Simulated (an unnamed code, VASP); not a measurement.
Al2Au: VASP beside the unnamed code

```xyz
3
Lattice="0.0000 2.9783 2.9783 2.9783 0.0000 2.9783 2.9783 2.9783 0.0000" Properties=species:S:1:pos:R:3 pbc="T T T"
Al    1.4891    1.4891    1.4891
Al    4.4674    4.4674    4.4674
Au    0.0000    0.0000    0.0000
```

Alike in both runs: functional LDA; k mesh 9 × 9 × 9; occupations fermi-dirac, width 0.1 eV; no spin polarisation.

The unnamed code relaxed the structure, and its values are those at the end. VASP's run is a single point on that final structure, the one shown.

```csv
,VASP,unnamed code
version,VASP 6.6.1,unnamed code
potentials or method,"VASP PAW LDA potentials, release 64 (Al, Au), cutoff 520 eV",PAW plane waves
valence electrons in the cell,17,25
```

|  | VASP | unnamed code | unnamed code less VASP |
| --- | --- | --- | --- |
| gap on the k mesh at the Fermi level (eV) | none | none | - |
| pressure (GPa) | 0.2 | 0.0 | -0.25 |

LDA's correlation is that of Perdew and Zunger in VASP and of Perdew and Wang (1992) in the unnamed code. A gap of «none» marks a metal or a gap that the smearing closes. VASP's potentials hold 17 valence electrons a cell and the unnamed code's 25, so a difference there can come from the potentials and not from the codes.

Neither program's run includes spin-orbit coupling.

How long it took:

- unnamed code: 4.7 s of wall time on 2 threads of an Arm Neoverse V1, started by `dft run input.yaml --threads 2 --pin off --max-ram 5632MiB --backend cpu --events-out ev --progress --plain --runs-dir out`.

Each time is that of a single run on a host shared with other jobs, which can slow it. The unnamed code's time covers its whole relaxation, of 4 steps. The unnamed code was a development build.
